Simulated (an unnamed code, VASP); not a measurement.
## RbCl in VASP and in the unnamed code

POSCAR

```
RbCl
1.0
    0.0000000000      3.3058128222      3.3554000146
    3.3058128222      0.0000000000      3.3554000146
    3.3058128222      3.3058128222      0.0000000000
Rb Cl
1 1
Direct
    0.0000000000      0.0000000000      0.0000000000
    0.5000000000      0.5000000000      0.5000000000
```

File INCAR.step1:

```
PREC     = Accurate       # precision mode
ENCUT    = 550            # plane-wave cutoff, eV
ISMEAR   = 0              # smearing method
SIGMA    = 0.01           # smearing width, eV
LREAL    = False          # projectors in reciprocal space
LASPH    = True           # aspherical terms in the spheres
NELM     = 120            # most SCF steps
NBANDS   = 15             # bands
GGA      = PE             # functional
ALGO     = Normal         # electronic algorithm
EDIFF    = 1E-5           # SCF threshold, eV
LWAVE    = True           # write WAVECAR
LCHARG   = False          # write CHGCAR
GGA_COMPAT= False
```

Contents of INCAR.step2:

```
PREC     = Accurate       # precision mode
ENCUT    = 550            # plane-wave cutoff, eV
EDIFF    = 1E-6           # SCF threshold, eV
ISMEAR   = 0              # smearing method
SIGMA    = 0.01           # smearing width, eV
LREAL    = False          # projectors in reciprocal space
LASPH    = True           # aspherical terms in the spheres
NELM     = 120            # most SCF steps
ALGO     = Normal         # electronic algorithm
ISIF     = 2              # what is computed and relaxed
LWAVE    = False          # write WAVECAR
LCHARG   = True           # write CHGCAR
METAGGA  = R2SCAN         # meta-GGA
LMIXTAU  = True         
LELF     = True           # ELF
LVHAR    = True         
NBANDS   = 15             # bands
ISTART   = 1            
GGA_COMPAT= False
```

The input KPOINTS:

```
Automatic mesh
0
Gamma
  6 6 6
```

Input for the unnamed code:

```yaml
crystal:
  lattice:
    - [0.0, 3.3058128222, 3.3554000146]
    - [3.3058128222, 0.0, 3.3554000146]
    - [3.3058128222, 3.3058128222, 0.0]
  atoms:
    - { symbol: Rb, position: [0.0, 0.0, 0.0] }
    - { symbol: Cl, position: [0.5, 0.5, 0.5] }
kpoints:
  mp_grid: { grid: [6, 6, 6] }
  band_path:
    path:
      - [0.0, 0.0, 0.0]
      - [0.5, 0.0, 0.5]
      - [0.625, 0.25, 0.625]
      - [0.375, 0.375, 0.75]
      - [0.5, 0.5, 0.5]
      - [0.5, 0.25, 0.75]
    npoints: 1
hamiltonian:
  xc: r2scan
scf:
  occupations: { method: fixed }
  n_extra_bands: 4
output:
  forces: true
  stress: true
  eigenvalues: true
```

Change from the starting cell: uniaxial_z strain +1.5%.

Alike in both runs: task single point; functional r2SCAN; k mesh 6 × 6 × 6; no spin polarisation.

|  | VASP | unnamed code |
| --- | --- | --- |
| version | VASP 6.6.1 | unnamed code |
| potentials or method | VASP PAW PBE potentials, release 64 (Rb_sv, Cl) | plane waves, PAW |
| plane-wave cutoff (eV) | 550 | 500 |
| occupations | gaussian, width 0.01 eV | fixed |
| valence electrons in the cell | 16 | 16 |

|  | VASP | unnamed code | unnamed code less VASP |
| --- | --- | --- | --- |
| gap on the k mesh at the Fermi level (eV) | 5.50 | 5.50 | -0.001 |
| pressure (GPa) | -0.2 | -0.2 | -0.01 |
| traceless stress, the component that is largest in VASP (GPa) | -0.32 | -0.31 | +0.004 |

VASP's potentials were made for PBE, not for r2SCAN.

Run times:

|  | VASP | unnamed code |
| --- | --- | --- |
| wall time | not given | 2.7 s |
| run on | 1 core | 2 threads |
| processor | Intel Xeon Platinum 8259CL (Skylake/Cascade Lake) | AMD EPYC 7R13 (Zen 3) |
| launch command | `mpirun -np 1 vasp_std > vasp.out` | `dft run input.yaml --threads 2 --pin off --max-ram 2211MiB --backend cpu --events-out ev --progress --plain --runs-dir out` |

Each run was timed once on a shared host, so it is rough. A time includes anything else that the run computed. The unnamed code was a development build.
